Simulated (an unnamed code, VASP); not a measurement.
N in VASP and in the unnamed code

```
N
1.0
     5.56052    0.00000    0.00000
     0.00000    5.56052    0.00000
     0.00000    0.00000    5.56052
N
8
Direct
  0.05740 0.44260 0.55740
  0.44260 0.55740 0.05740
  0.55740 0.05740 0.44260
  0.94260 0.94260 0.94260
  0.94260 0.55740 0.44260
  0.55740 0.44260 0.94260
  0.44260 0.94260 0.55740
  0.05740 0.05740 0.05740
```

Alike in both runs: task relaxation of cell and atoms; functional PBE; k mesh 5 × 5 × 5; occupations fermi-dirac, width 0.05 eV; no spin polarisation.

|  | VASP | unnamed code |
| --- | --- | --- |
| version | VASP 6.6.1 | unnamed code |
| potentials or method | VASP PAW PBE potentials, release 64 (N) | unnamed-code PAW |
| plane-wave cutoff (eV) | 600 | 420 |
| valence electrons in the cell | 40 | 40 |

The unnamed code gave:

- gap on the k mesh at the Fermi level, each at its own relaxed structure (eV): 7.66
- relaxed volume (Å³/atom): 28.14
- relaxed length of the cell vector where the two differ most in proportion (Å): 6.083

Estimate VASP's values.

gap on the k mesh at the Fermi level, each at its own relaxed structure (eV): 7.40; relaxed volume (Å³/atom): 25.74; relaxed length of the cell vector where the two differ most in proportion (Å): 5.905.

One of these differences is far larger than is usual between the two programs; its cause wasn't traced.

Noted on VASP's run: the standard files for N, O and F lose accuracy on very short bonds; the volume moved by over 15 %. Noted on the unnamed code's run: the volume moved by over 15 %; odd divisions of the mesh miss points on the zone boundary, where band edges often lie, so the gap on the mesh can be too wide; the plane-wave basis is chosen anew once the cell has moved, so the energies of steps on either side of that aren't comparable.

Time and hardware:

|  | VASP | unnamed code |
| --- | --- | --- |
| wall time | not given | 16 s |
| run on | 1 core | 4 threads |
| processor | Intel Xeon 6975P-C (Granite Rapids) | Arm Neoverse V1 |
| launch command | `mpirun -np 1 vasp_std > vasp.out` | `dft run input.yaml --threads 4 --pin off --max-ram 11264MiB --backend cpu --events-out ev --progress --plain --runs-dir out` |

Each run was timed once on a shared host, so it is rough. The unnamed code's time covers its whole relaxation, of 15 steps. The unnamed code was a development build.
